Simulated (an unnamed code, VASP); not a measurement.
MgO2 in VASP and in the unnamed code

INCAR

```
PREC = Accurate
ENCUT = 840
EDIFF = 1E-6
ISMEAR = 0
SIGMA = 0.05
LREAL = F
LASPH = T
NELM = 120
ALGO = Normal
ISIF = 2
LWAVE = F
LCHARG = T
GGA = PS
LELF = T
LVHAR = T
NBANDS = 18
GGA_COMPAT = F
```

The input KPOINTS:

```
regular mesh
0
Gamma
  12 12 12
```

POSCAR

```
MgO2
1.0
    1.5917425871      0.9189930112      3.4573706250
   -1.5917425871      0.9189930112      3.4573706250
    0.0000000000     -1.8379860223      3.4573706250
Mg O
1 2
Direct
    0.0000000000      0.0000000000      0.0000000000
    0.4291433728      0.4291433728      0.4291433728
    0.5708566272      0.5708566272      0.5708566272
```

Input for the unnamed code:

```yaml
crystal:
  lattice:
    - [1.5917425871, 0.9189930112, 3.457370625]
    - [-1.5917425871, 0.9189930112, 3.457370625]
    - [0.0, -1.8379860223, 3.457370625]
  atoms:
    - { symbol: Mg, position: [0.0, 0.0, 0.0] }
    - { symbol: O, position: [0.4291433728, 0.4291433728, 0.4291433728] }
    - { symbol: O, position: [0.5708566272, 0.5708566272, 0.5708566272] }
basis:
  ecutwfc: 420
kpoints:
  mp_grid: { grid: [12, 12, 12] }
hamiltonian:
  xc: pbesol
scf:
  occupations: { method: gaussian, width: 0.05 }
output:
  forces: true
  stress: true
  eigenvalues: true
```

Change from the starting cell: strain +0.0050 x Voigt [1, 1, 0, 0, 0, 0], atoms carried along.

Alike in both runs: task single point; functional PBEsol; k mesh 12 × 12 × 12; occupations gaussian, width 0.05 eV; no spin polarisation.

|  | VASP | unnamed code |
| --- | --- | --- |
| version | VASP 6.6.1 | unnamed code |
| potentials or method | VASP PAW PBE potentials, release 64 (Mg_sv, O) | scalar-relativistic, plane waves, PAW |
| plane-wave cutoff (eV) | 840 | 420 |
| valence electrons in the cell | 22 | 22 |

|  | VASP | unnamed code | unnamed code less VASP |
| --- | --- | --- | --- |
| gap on the k mesh at the Fermi level (eV) | 2.46 | 2.49 | +0.028 |
| least direct gap on the mesh (eV) | 2.46 | 2.49 | +0.028 |
| pressure (GPa) | -0.7 | -1.1 | -0.41 |
| traceless stress, the component that is largest in VASP (GPa) | 1.64 | 0.82 | -0.819 |
| rms of the force components (eV/Å) | 0.096 | 0.031 | -0.0643 |

VASP's potentials were made for PBE, not for PBEsol. Atom by atom the forces differ by 0.064 eV/Å (rms over components). With one functional, cell and mesh, what is left measures potentials, basis and numerics.

Time and hardware:

- unnamed code: 2.9 s of wall time on 1 thread of an Intel Xeon Platinum 8488C (Sapphire Rapids), started by `dft run input.yaml --threads 1 --pin off --max-ram 2560MiB --backend cpu --events-out ev --progress --plain --runs-dir out`.

Each time is that of a single run on a shared host, so it is rough. A time includes anything else that the run computed. The unnamed code was a development build.
